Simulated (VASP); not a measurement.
A run of VASP 6.6.1 is set up as follows.

File POSCAR:

```
Ge
1.0
    0.0000000000      2.8085047770      2.8085047770
    2.8085047770      0.0000000000      2.8085047770
    2.8085047770      2.8085047770      0.0000000000
Ge
2
Direct
    0.0000000000      0.0000000000      0.0000000000
    0.2500000000      0.2500000000      0.2500000000
```

The input INCAR.step1:

```
PREC = Accurate
ENCUT = 520
EDIFF = 1E-5
ISMEAR = 0
SIGMA = 0.01
LREAL = F
LASPH = T
NELM = 60
ALGO = Normal
ISIF = 2
LWAVE = T
LCHARG = F
GGA = PE
NBANDS = 21
KPAR = 4
```

Contents of INCAR.step2:

```
PREC = Accurate
ENCUT = 520
EDIFF = 1E-7
ISMEAR = 0
SIGMA = 0.01
LREAL = F
LASPH = T
NELM = 60
ALGO = Normal
ISIF = 2
LWAVE = F
LCHARG = F
GGA = PE
LHFCALC = T
HFSCREEN = 0.2079
PRECFOCK = Normal
ISTART = 1
NBANDS = 21
KPAR = 4
```

File KPOINTS:

```
regular mesh
0
Gamma
  6 6 6
```

Potentials or basis: VASP PAW PBE potentials, release 64 (Ge_d).

Launch:

```bash
$ cat potpaw_PBE.64/Ge_d/POTCAR > POTCAR
$ cp INCAR.step1 INCAR
$ mpirun -np 4 vasp_std > vasp.out
$ cp INCAR.step2 INCAR
$ mpirun -np 4 vasp_std > vasp.out
```

(1) What does it give for the band gap on the k mesh?

(2) Predict the pressure.

## Answers

(1) 0.90 eV (least direct gap 1.11 eV).

(2) 2.7 GPa.

Caveat: the cell differs from its parent crystal (strain -1.0%); the PAW data sets were made with another functional, which shifts forces and pressure a little.

Time and hardware: the HSE06 single point behind this (2 atoms in its input) took 34 min on 4 MPI ranks of AMD EPYC 7R13 (Zen 3). The host was shared, so the time is rough.
